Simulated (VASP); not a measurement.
# Ge (Fd-3m) in VASP: a series of runs

Runs on Ge. Level: PBE. Tasks: single point.

All numbers are computed with VASP 6.6.1; they aren't measurements. Logs are shortened: lines on timing, memory, paths and dates and some standing lists are left out, and cuts for length are marked.

## (1) The cell of the first run

Symmetry: Fd-3m, No. 227, cubic system. The conventional cell has a = 5.772 Å, b = 5.772 Å, c = 5.772 Å, α = 90.00°, β = 90.00°, γ = 90.00°. Within 3.3 Å of Ge (site symmetry -43m) lie 4 Ge at 2.50 Å.

## (2) Single point, PBE

Input file INCAR:

```
PREC = Accurate ; ENCUT = 500
EDIFF = 1E-6 ; ISMEAR = 1
SIGMA = 0.01 ; LREAL = False
LASPH = True ; NELM = 120
ALGO = Normal ; ISIF = 2
LWAVE = False ; LCHARG = False
GGA = PE ; NBANDS = 21
GGA_COMPAT = False
```

Input file KPOINTS:

```
regular mesh
0
Gamma
  10 10 10
```

Input file POSCAR:

```
Ge
1.0
    0.0000000000      2.8859759802      2.8859759802
    2.8859759802      0.0000000000      2.8859759802
    2.8859759802      2.8859759802      0.0000000000
Ge
2
Direct
    0.5000000000      0.5000000000      0.5000000000
    0.7500000000      0.7500000000      0.7500000000
```

Potentials or basis: VASP PAW PBE potentials, release 64 (Ge_d).

On the command line:

```sh
$ cat potpaw_PBE.64/Ge_d/POTCAR > POTCAR
$ mpirun -np 1 vasp_std > vasp.out
```

OUTCAR:

```text
PREC = Accurate
   ENCUT = 500
   EDIFF = 1E-6
   ISMEAR = 1
   LREAL = False
   LASPH = True
   NELM = 120
   ISIF = 2
   GGA = PE

 ion  position               nearest neighbor table
   1  0.500  0.500  0.500-   2 2.50   2 2.50   2 2.50   2 2.50
   2  0.750  0.750  0.750-   1 2.50   1 2.50   1 2.50   1 2.50

  LATTYP: Found a face centered cubic cell.
 ALAT       =     5.7719519604

  Lattice vectors:

 A1 = (   0.0000000000,   2.8859759802,   2.8859759802)
 A2 = (   2.8859759802,   0.0000000000,   2.8859759802)
 A3 = (   2.8859759802,   2.8859759802,   0.0000000000)

Analysis of symmetry for initial positions (statically):
=====================================================================
 Subroutine PRICEL returns:
 Original cell was already a primitive cell.

 Routine SETGRP: Setting up the symmetry group for a
 face centered cubic supercell.

 Subroutine GETGRP returns: Found 48 space group operations
 (whereof 24 operations were pure point group operations)
 out of a pool of 48 trial point group operations.

The static configuration has the point symmetry T_d .
 The point group associated with its full space group is O_h .

Analysis of symmetry for dynamics (positions and initial velocities):
=====================================================================
 Subroutine PRICEL returns:
 Original cell was already a primitive cell.

 Routine SETGRP: Setting up the symmetry group for a
 face centered cubic supercell.

 Subroutine GETGRP returns: Found 48 space group operations
 (whereof 24 operations were pure point group operations)
 out of a pool of 48 trial point group operations.

The dynamic configuration has the point symmetry T_d .
 The point group associated with its full space group is O_h .

 Subroutine INISYM returns: Found 48 space group operations
 (whereof 24 operations are pure point group operations),
 and found     1 'primitive' translations

----------------------------------------------------------------------------------------

                                     Primitive cell

  volume of cell :      48.0738

  direct lattice vectors                    reciprocal lattice vectors
     0.000000000  2.885975980  2.885975980    -0.173251615  0.173251615  0.173251615
     2.885975980  0.000000000  2.885975980     0.173251615 -0.173251615  0.173251615
     2.885975980  2.885975980  0.000000000     0.173251615  0.173251615 -0.173251615

  length of vectors
     4.081386372  4.081386372  4.081386372     0.300080600  0.300080600  0.300080600

  position of ions in fractional coordinates (direct lattice)
     0.500000000  0.500000000  0.500000000
     0.750000000  0.750000000  0.750000000

  ion indices of the primitive-cell ions
   primitive index   ion index
                 1           1
                 2           2

----------------------------------------------------------------------------------------

 KPOINTS: regular mesh

Automatic generation of k-mesh.
 Grid dimensions read from file:
 generate k-points for:   10   10   10

 Generating k-lattice:

  Cartesian coordinates                     Fractional coordinates (reciprocal lattice)
    -0.017325162  0.017325162  0.017325162     0.100000000  0.000000000  0.000000000
     0.017325162 -0.017325162  0.017325162     0.000000000  0.100000000  0.000000000
     0.017325162  0.017325162 -0.017325162     0.000000000  0.000000000  0.100000000

  Length of vectors
     0.030008060  0.030008060  0.030008060

  Shift w.r.t. Gamma in fractional coordinates (k-lattice)
     0.000000000  0.000000000  0.000000000

 Subroutine IBZKPT returns following result:
 ===========================================

 Found     47 irreducible k-points:

 Following reciprocal coordinates:
            Coordinates               Weight
  0.000000  0.000000  0.000000      1.000000
  0.100000  0.000000  0.000000      8.000000
  0.200000  0.000000  0.000000      8.000000
  0.300000  0.000000  0.000000      8.000000
  0.400000  0.000000  0.000000      8.000000
  0.500000  0.000000  0.000000      4.000000
[... 16 lines left out ...]
  0.300000  0.300000  0.000000      6.000000
  0.400000  0.300000  0.000000     24.000000
 [... further k-points ...]
   k-points           NKPTS =     47   k-points in BZ     NKDIM =     47   number of bands    NBANDS=     21
   number of dos      NEDOS =    301   number of ions     NIONS =      2
   total plane-waves  NPLWV =  27000
   dimension x,y,z NGX =    30 NGY =   30 NGZ =   30
   dimension x,y,z NGXF=    60 NGYF=   60 NGZF=   60
   ions per type =               2
   NGX,Y,Z   is equivalent  to a cutoff of  12.22, 12.22, 12.22 a.u.
   NGXF,Y,Z  is equivalent  to a cutoff of  24.44, 24.44, 24.44 a.u.
 SYSTEM =  unknown system
   PREC   = accura    normal or accurate (medium, high low for compatibility)
   ISTART =      0    job   : 0-new  1-cont  2-samecut
   ICHARG =      2    charge: 1-file 2-atom 10-const
   ISPIN  =      1    spin polarized calculation?
   LNONCOLLINEAR =      F non collinear calculations
   LSORBIT =      F    spin-orbit coupling
   LASPH  =      T    aspherical Exc in radial PAW
   ENCUT  =  500.0 eV  36.75 Ry    6.06 a.u.   7.44  7.44  7.44*2*pi/ulx,y,z
   NELM   =    120;   NELMIN=  2; NELMDL= -5     # of ELM steps
   EDIFF  = 0.1E-05   stopping-criterion for ELM
   LREAL  =      F    real-space projection
   EDIFFG = 0.1E-04   stopping-criterion for IOM
   NSW    =      0    number of steps for IOM
   IBRION =     -1    ionic relax: 0-MD 1-quasi-New 2-CG
   NFREE  =      0    steps in history (QN), initial steepest desc. (CG)
   ISIF   =      2    stress and relaxation
   ISYM   =      2    0-nonsym 1-usesym 2-fastsym
   POTIM  = 0.5000    time-step for ionic-motion
   TEBEG  =    0.0;   TEEND  =   0.0 temperature during run
   PSTRESS=    0.0 pullay stress
   NELECT =      28.0000    total number of electrons
   NUPDOWN=      -1.0000    fix difference up-down
   EMIN   =  10.00;   EMAX   =-10.00  energy-range for DOS
   EFERMI =   0.00;   METHOD = LEGACY
   ISMEAR =     1;   SIGMA  =   0.01  broadening in eV -4-tet -1-fermi 0-gaus
   EFERMI_NEDOS =   21; number of points for ismear=-14 and -15
   IALGO  =     38    algorithm
   IMIX   =      4    mixing-type and parameters
     AMIX     =   0.40;   BMIX     =  1.00
     AMIX_MAG =   1.60;   BMIX_MAG =  1.00
  volume/ion in A,a.u.               =      24.04       162.21
  Fermi-wavevector in a.u.,A,eV,Ry     =   1.367177  2.583590 25.431648  1.869173
  Thomas-Fermi vector in A             =   2.493253
   LORBIT       =      0    0 simple, 1 ext, 2 COOP (PROOUT), +10 PAW based schemes
   GGA     = PE    functional components
   LHFCALC =     F    Hartree Fock is set to
   AEXX    =    0.0000 exact exchange contribution
   IVDW    =     0    specifies the selected vdW correction
   LEPSILON=     F    determine dielectric tensor
   LRPA    =     F    only Hartree local field effects (RPA)
 non-spin polarized calculation
 Methfessel and Paxton  Order N= 1 SIGMA  =   0.01
  energy-cutoff  :      500.00
  volume of cell :       48.07
 maximum number of plane-waves:      1243
 NGX is ok and might be reduce to    30

 number of electron      27.9999975 magnetization

 Free energy of the ion-electron system (eV)
  ---------------------------------------------------
  ext. energy  EPLUGINS =         0.00000000
  ---------------------------------------------------
  free energy    TOTEN  =        -9.03293196 eV

  energy without entropy =       -9.03292450  energy(sigma->0) =       -9.03292948

 E-fermi :   4.4284     XC(G=0):  -9.6429

 val. band max:        4.4268870782   @ k =   0.0000   0.0000   0.0000
 cond. band min:       4.4357002386   @ k =   0.5000   0.0000   0.0000
 fundamental gap:      0.0088131604
 Fermi energy:         4.4284006584

 k-point     1 :       0.0000    0.0000    0.0000
  band No.  band energies     occupation
      1     -20.3130      2.00000
      2     -20.3130      2.00000
      3     -20.3130      2.00000
      4     -20.2813      2.00000
      5     -20.2813      2.00000
      6     -20.1010      2.00000
[... 13 lines left out ...]
     20      13.7502      0.00000
     21      13.7502      0.00000

 k-point     2 :       0.1000    0.0000    0.0000
  band No.  band energies     occupation
      1     -20.3179      2.00000
      2     -20.3179      2.00000
      3     -20.3116      2.00000
      4     -20.2747      2.00000
      5     -20.2747      2.00000
      6     -20.1095      2.00000
[... 13 lines left out ...]
     20      13.0935      0.00000
     21      13.0935      0.00000

 k-point     3 :       0.2000    0.0000    0.0000
  band No.  band energies     occupation
      1     -20.3254      2.00000
      2     -20.3254      2.00000
      3     -20.3078      2.00000
      4     -20.2627      2.00000
      5     -20.2627      2.00000
      6     -20.1201      2.00000
[... 13 lines left out ...]
     20      12.6121      0.00000
     21      12.6121      0.00000

 k-point     4 :       0.3000    0.0000    0.0000
  band No.  band energies     occupation
      1     -20.3308      2.00000
      2     -20.3308      2.00000
      3     -20.3030      2.00000
      4     -20.2527      2.00000
      5     -20.2527      2.00000
      6     -20.1278      2.00000
[... 13 lines left out ...]
     20      12.9469      0.00000
     21      12.9469      0.00000

 k-point     5 :       0.4000    0.0000    0.0000
  band No.  band energies     occupation
      1     -20.3334      2.00000
      2     -20.3334      2.00000
      3     -20.2990      2.00000
      4     -20.2471      2.00000
      5     -20.2471      2.00000
      6     -20.1316      2.00000
[... 13 lines left out ...]
     20      14.0947      0.00000
     21      14.0947      0.00000
[... 382 lines left out ...]
     20      13.4998      0.00000
     21      15.4743      0.00000

 k-point    22 :      -0.2000    0.2000    0.0000
  band No.  band energies     occupation
      1     -20.3381      2.00000
      2     -20.3381      2.00000
      3     -20.2896      2.00000
      4     -20.2537      2.00000
      5     -20.2344      2.00000
      6     -20.1485      2.00000
[... 13 lines left out ...]
     20      14.0030      0.00000
     21      14.4704      0.00000

 k-point    23 :       0.3000    0.3000    0.0000
  band No.  band energies     occupation
      1     -20.3333      2.00000
      2     -20.3333      2.00000
      3     -20.3123      2.00000
      4     -20.2409      2.00000
      5     -20.2055      2.00000
      6     -20.1946      2.00000
[... 13 lines left out ...]
     20      15.2332      0.00000
     21      15.2719      0.00000

 k-point    24 :       0.4000    0.3000    0.0000
  band No.  band energies     occupation
      1     -20.3419      2.00000
      2     -20.3373      2.00000
      3     -20.2982      2.00000
      4     -20.2281      2.00000
      5     -20.2096      2.00000
      6     -20.1909      2.00000
[... 13 lines left out ...]
     20      15.6842      0.00000
     21      15.9193      0.00000

 [... further k-points ...]

------------------------ aborting loop because EDIFF is reached ----------------------------------------

  FORCE on cell =-STRESS in cart. coord.  units (eV):
  Direction    XX          YY          ZZ          XY          YZ          ZX
  --------------------------------------------------------------------------------------
  -------------------------------------------------------------------------------------
  Total       -0.1448693     -0.1448693     -0.1448693      0.0000000      0.0000000      0.0000000
  in kB       -4.8281282     -4.8281282     -4.8281282      0.0000000      0.0000000      0.0000000
  external PRESSURE =      -4.8281282 kB  Pullay stress =       0.0000000 kB

 VOLUME and BASIS-vectors are now :
 -----------------------------------------------------------------------------
  energy-cutoff  :      500.00
  volume of cell :       48.07
      direct lattice vectors                 reciprocal lattice vectors
     0.000000000  2.885975980  2.885975980    -0.173251615  0.173251615  0.173251615
     2.885975980  0.000000000  2.885975980     0.173251615 -0.173251615  0.173251615
     2.885975980  2.885975980  0.000000000     0.173251615  0.173251615 -0.173251615

 POSITION                                       TOTAL-FORCE (eV/Angst)
 -----------------------------------------------------------------------------------
      2.88598      2.88598      2.88598         0.000000      0.000000      0.000000
      4.32896      4.32896      4.32896        -0.000000     -0.000000     -0.000000
 -----------------------------------------------------------------------------------
    total drift:                                0.000000     -0.000000     -0.000000

  FREE ENERGIE OF THE ION-ELECTRON SYSTEM (eV)
  ---------------------------------------------------
  free  energy   TOTEN  =        -9.0329319614 eV

  energy  without entropy=       -9.0329245047  energy(sigma->0) =       -9.03292948
```

Wall time 43 s (1 thread of Intel Xeon 8481C, shared host); peak memory 0.18 GiB.

What came out:

* Free energy: -9.0329 eV
* Pressure: -0.5 GPa
* Band gap on the k mesh: zero (filled and empty bands touch)

Caveat: semilocal functionals underestimate gaps, and a narrow one can read as zero.

## (3) Single point, PBE

Input file INCAR:

```
PREC     = Accurate       # precision mode
ENCUT    = 500            # plane-wave cutoff, eV
EDIFF    = 1E-6           # SCF threshold, eV
ISMEAR   = 1              # smearing method
SIGMA    = 1.0            # smearing width, eV
LREAL    = F              # projectors in reciprocal space
LASPH    = T              # aspherical terms in the spheres
NELM     = 120            # most SCF steps
ALGO     = Normal         # electronic algorithm
ISIF     = 2              # what is computed and relaxed
LWAVE    = F              # write WAVECAR
LCHARG   = T              # write CHGCAR
GGA      = PE             # functional
LELF     = T              # ELF
LVHAR    = T            
NBANDS   = 21             # bands
GGA_COMPAT= F
```

KPOINTS is that of step 2.

POSCAR is that of step 2.

Potentials or basis: VASP PAW PBE potentials, release 64 (Ge_d).

On the command line:

```sh
$ cat potpaw_PBE.64/Ge_d/POTCAR > POTCAR
$ mpirun -np 1 vasp_std > vasp.out
```

OUTCAR:

```text
PREC = Accurate
   ENCUT = 500
   EDIFF = 1E-6
   ISMEAR = 1
   LREAL = F
   LASPH = T
   NELM = 120
   ISIF = 2
   GGA = PE

 ion  position               nearest neighbor table
   1  0.500  0.500  0.500-   2 2.50   2 2.50   2 2.50   2 2.50
   2  0.750  0.750  0.750-   1 2.50   1 2.50   1 2.50   1 2.50

  LATTYP: Found a face centered cubic cell.
 ALAT       =     5.7719519604

  Lattice vectors:

 A1 = (   0.0000000000,   2.8859759802,   2.8859759802)
 A2 = (   2.8859759802,   0.0000000000,   2.8859759802)
 A3 = (   2.8859759802,   2.8859759802,   0.0000000000)
[... 189 lines left out ...]
      3     -20.3075      2.00000
      4     -20.2758      2.00000
      5     -20.2758      2.00000
      6     -20.0954      2.00000
[... 565 lines left out ...]
     20      15.6879     -0.00000
     21      15.9208     -0.00000

 [... further k-points ...]
[... 5 lines left out ...]
  --------------------------------------------------------------------------------------
  -------------------------------------------------------------------------------------
  Total       -0.1772446     -0.1772446     -0.1772446      0.0000000     -0.0000000      0.0000000
  in kB       -5.9071147     -5.9071147     -5.9071147      0.0000000     -0.0000000      0.0000000
  external PRESSURE =      -5.9071147 kB  Pullay stress =       0.0000000 kB

 VOLUME and BASIS-vectors are now :
 -----------------------------------------------------------------------------
  energy-cutoff  :      500.00
  volume of cell :       48.07
      direct lattice vectors                 reciprocal lattice vectors
     0.000000000  2.885975980  2.885975980    -0.173251615  0.173251615  0.173251615
     2.885975980  0.000000000  2.885975980     0.173251615 -0.173251615  0.173251615
     2.885975980  2.885975980  0.000000000     0.173251615  0.173251615 -0.173251615

 POSITION                                       TOTAL-FORCE (eV/Angst)
 -----------------------------------------------------------------------------------
      2.88598      2.88598      2.88598         0.000000      0.000000      0.000000
      4.32896      4.32896      4.32896        -0.000000     -0.000000     -0.000000
 -----------------------------------------------------------------------------------
    total drift:                                0.000000     -0.000000     -0.000000

  FREE ENERGIE OF THE ION-ELECTRON SYSTEM (eV)
  ---------------------------------------------------
  free  energy   TOTEN  =        -9.0012385060 eV

  energy  without entropy=       -9.1178710097  energy(sigma->0) =       -9.04011601
```

Run time: 42 s. Hardware: 1 thread of Intel Xeon 8481C, shared host; peak memory 0.18 GiB.

Results:

```
Free energy            : -9.0012 eV
Pressure               : -0.6 GPa
Band gap on the k mesh : zero (filled and empty bands touch)
```

Levels at points of the mesh, in eV from the Fermi level:
```tsv
k point	band 12	band 13	band 14	band 15	band 16	band 17
(0.00, 0.00, 0.00)	-0.65	-0.15	-0.15	-0.15	2.38	2.38
(0.50, 0.00, 0.00)	-7.48	-1.46	-1.46	-0.14	3.57	3.57
(0.50, 0.50, 0.00)	-8.81	-3.02	-3.02	0.68	0.68	8.88
```

Caveat: so wide a smearing shifts energies and pressures; semilocal functionals underestimate gaps, and a narrow one can read as zero.

(Part 1 of 2 ends here.)

The gap in the log of VASP goes by the Fermi energy; the results here count the filled bands.